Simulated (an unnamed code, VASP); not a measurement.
**One calculation of AlIn5N6, two programs**

```
Al In N
1.0
     3.64149    0.00000    0.00000
    -1.82075    3.15362    0.00000
     0.00000    0.00000   17.83959
Al In N
1 5 6
Direct
  0.00000 0.00000 0.00000
  0.66667 0.33333 0.66667
  0.00000 0.00000 0.50000
  0.33333 0.66667 0.33333
  0.66667 0.33333 0.16667
  0.33333 0.66667 0.83333
  0.00000 0.00000 0.75000
  0.33333 0.66667 0.58333
  0.66667 0.33333 0.41667
  0.00000 0.00000 0.25000
  0.33333 0.66667 0.08333
  0.66667 0.33333 0.91667
```

Alike in both runs: task relaxation of cell and atoms; functional PBE; k mesh 6 × 6 × 1; occupations gaussian, width 0.1 eV; no spin polarisation.

```csv
,VASP,unnamed code
version,VASP 6.6.1,unnamed code
potentials or method,"VASP PAW PBE potentials, release 64 (Al, In_d, N)","scalar-relativistic, plane waves, PAW"
plane-wave cutoff (eV),600,420
valence electrons in the cell,98,98
```

VASP gave:

- gap on the k mesh at the Fermi level, each at its own relaxed structure (eV): 0.28
- relaxed volume (Å³/atom): 12.27
- relaxed length of the cell vector where the two differ most in proportion (Å): 3.256

**Question.** Which values does the unnamed code return?

**Answer.** gap on the k mesh at the Fermi level, each at its own relaxed structure (eV): 0.29; relaxed volume (Å³/atom): 12.25; relaxed length of the cell vector where the two differ most in proportion (Å): 3.253.

Noted on VASP's run: the volume moved by over 15 %.

How long it took:

|  | VASP | unnamed code |
| --- | --- | --- |
| wall time | not given | 59 s |
| run on | 1 core | 1 thread |
| processor | virtual AMD Turin | Arm Neoverse V1 |
| launch command | `mpirun -np 1 vasp_std > vasp.out` | `dft run input.yaml --threads 1 --pin off --max-ram 2560MiB --backend cpu --events-out ev --progress --plain --runs-dir out` |

Each time is that of a single run on a shared host, so it is rough. The unnamed code's time covers its whole relaxation, of 9 steps. The unnamed code was a development build.
